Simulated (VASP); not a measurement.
# CdSe: single point with PBEsol

Crystal: CdSe.

```xyz
4
Lattice="3.0400 -3.0400 0.0000 0.0000 0.0000 6.0800 -3.0400 -3.0400 0.0000" Properties=species:S:1:pos:R:3 pbc="T T T"
Cd    0.0000    0.0000    0.0000
Cd    0.0000   -3.0400    3.0400
Se   -1.5200   -1.5200    1.5200
Se    1.5200   -1.5200    4.5600
```

```
Program             : VASP 6.6.1
Task                : single point
Functional          : PBEsol
Potentials or basis : VASP PAW PBE potentials, release 64 (Cd, Se)
Cutoff              : 400 eV
k mesh              : 6 × 4 × 6
Occupations         : fermi-dirac, width 0.05 eV
Spin                : no spin polarisation
```

The pressure is 0.0 GPa and the band gap on the k mesh is 0.48 eV.

Levels at points of the mesh, in eV from the valence-band top:
```tsv
k point	band 14	band 15	band 16	band 17	band 18	band 19	band 20	band 21	band 22	band 23
(0.00, 0.00, 0.00)	-1.88	-1.88	0.00	0.00	0.00	0.48	3.00	3.67	5.85	5.85
(0.50, 0.00, 0.00)	-3.67	-2.11	-2.11	-0.79	-0.79	3.69	3.69	5.76	5.76	6.22
(0.00, 0.50, 0.00)	-2.61	-1.05	-1.05	-1.05	-1.05	3.21	3.21	4.11	4.11	7.58
(0.50, 0.50, 0.00)	-4.46	-0.76	-0.76	-0.76	-0.76	2.29	2.29	6.36	6.36	6.36
(0.50, 0.00, 0.50)	-4.14	-1.88	-1.88	-1.88	-1.88	3.00	3.00	3.67	3.67	8.98
(0.50, 0.50, 0.50)	-4.04	-2.27	-2.27	-2.26	-2.26	5.00	5.00	5.10	5.10	6.37
```

Run time: 63 s on 1 thread of Intel Xeon 8481C, on a shared host, peak memory 0.2 GiB.

Caveat: semilocal functionals underestimate gaps, and a narrow one can read as zero; the PAW data sets were made with another functional, which shifts forces and pressure a little.
